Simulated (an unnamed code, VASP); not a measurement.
Ir12CO: VASP beside the unnamed code

```xyz
14
Lattice="5.4309 0.0000 0.0000 -2.7155 4.7033 0.0000 0.0000 0.0000 23.3904" Properties=species:S:1:pos:R:3 pbc="T T T"
Ir    1.3577    0.7839    4.0000
Ir    0.0000    3.1355    4.0000
Ir    4.0732    0.7839    4.0000
Ir    2.7155    3.1355    4.0000
Ir    0.0000    1.5678    6.1703
Ir   -1.3577    3.9194    6.1703
Ir    2.7155    1.5678    6.1703
Ir    1.3577    3.9194    6.1703
Ir    0.0000    0.0000    8.3404
Ir   -1.3577    2.3516    8.3404
Ir    2.7155    0.0000    8.3404
Ir    1.3577    2.3516    8.3404
O     0.0000    0.0000   11.9404
C     0.0000    0.0000   13.0904
```

Alike in both runs: task single point; functional PBE; dispersion D3(BJ); k mesh 6 × 6 × 1; occupations gaussian, width 0.1 eV; no spin polarisation; Hubbard terms Ir d U = 5.0 eV.

|  | VASP | unnamed code |
| --- | --- | --- |
| version | VASP 6.6.1 | unnamed code |
| potentials or method | VASP PAW PBE potentials, release 64 (Ir, O, C) | scalar-relativistic, plane waves, PAW |
| plane-wave cutoff (eV) | 520 | 499 |
| valence electrons in the cell | 118 | 214 |

|  | VASP | unnamed code | unnamed code less VASP |
| --- | --- | --- | --- |
| gap on the k mesh at the Fermi level (eV) | none | none | - |
| rms of the force components (eV/Å) | 0.358 | 0.339 | -0.0195 |

The programs project onto different local orbitals, so the same U acts differently, and such runs can settle in different states. Atom by atom the forces differ by 0.402 eV/Å (rms over components). A gap of «none» marks a metal or a gap that the smearing closes. VASP's potentials hold 118 valence electrons a cell and the unnamed code's 214, so a difference there can come from the potentials and not from the codes. The unnamed code's warnings: filled band counts differ across k points.

Spin-orbit coupling is off throughout. Noted on VASP's run: the standard files for N, O and F lose accuracy on very short bonds.

Run times:

- unnamed code: 30 s of wall time on 4 threads of an Arm Neoverse V2, started by `dft run input.yaml --threads 4 --pin off --max-ram 12288MiB --backend cpu --events-out ev --progress --plain --runs-dir out`.

Each time is that of a single run on a host shared with other jobs, which can slow it. A time includes anything else that the run computed. The unnamed code was a development build.
